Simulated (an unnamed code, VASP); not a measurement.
**One calculation of HgTe, two programs**

```
Hg Te
1.0
     4.65544    0.00000    0.00000
    -2.32772    4.03173    0.00000
     0.00000    0.00000   10.42319
Hg Te
3 3
Cartesian
  0.7359 1.2746 0.0000
  -1.5918 2.7871 6.9488
  3.1837 0.0000 3.4744
  1.1303 1.9577 5.2116
  -1.1974 2.0740 1.7372
  2.3949 0.0000 8.6860
```

Alike in both runs: task single point; functional PBEsol; k mesh 6 × 6 × 2; no spin polarisation.

|  | VASP | unnamed code |
| --- | --- | --- |
| version | VASP 6.6.1 | unnamed code |
| potentials or method | VASP PAW PBE potentials, release 64 (Hg, Te), cutoff 500 eV | plane waves, PAW |
| occupations | gaussian, width 0.01 eV | fixed |
| valence electrons in the cell | 54 | 108 |

The unnamed code gave:

* gap on the k mesh at the Fermi level (eV): 0.62

Problem. What did VASP give for the same quantities?

Solution. gap on the k mesh at the Fermi level (eV): 0.61.

VASP's potentials were made for PBE, not for PBEsol. VASP's potentials hold 54 valence electrons a cell and the unnamed code's 108, so a difference there can come from the potentials and not from the codes.

Spin-orbit coupling is off throughout.
